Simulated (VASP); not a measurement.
YSb, 2 atoms in the cell. It takes space group Fm-3m (No. 225, cubic). Conventional cell: a = 6.117 Å, b = 6.117 Å, c = 6.117 Å, α = 90.00°, β = 90.00°, γ = 90.00°. Sb (site symmetry m-3m) has 6 Y at 3.06 Å within 4.0 Å. Y (site symmetry m-3m) has 6 Sb at 3.06 Å within 4.0 Å. 

| Quantity | Value |
| --- | --- |
| Program | VASP 6.6.1 |
| Task | single point |
| Functional | PBEsol |
| Potentials or basis | VASP PAW PBE potentials, release 64 (Sb, Y_sv) |
| Cutoff | 500 eV |
| k mesh | 12 × 12 × 12 |
| Occupations | gaussian, width 0.1 eV |
| Spin | no spin polarisation |
| Dipole correction | no |
| Further INCAR settings | ALGO = Normal; EDIFF = 1e-06; NBANDS = 15 |

Potentials or basis: VASP PAW PBE potentials, release 64 (Sb, Y_sv).

Run with:

```bash
$ cat potpaw_PBE.64/Sb/POTCAR potpaw_PBE.64/Y_sv/POTCAR > POTCAR
$ mpirun -np 1 vasp_std > vasp.out
```

Hardware: 1 thread of Intel Xeon 8481C (shared host).

Question: How long does it take, and how much memory?

Answer: It took 46 s on 1 thread of Intel Xeon 8481C, on a shared host, peak memory 0.23 GiB. Counts: scf iterations 13, k points 72.
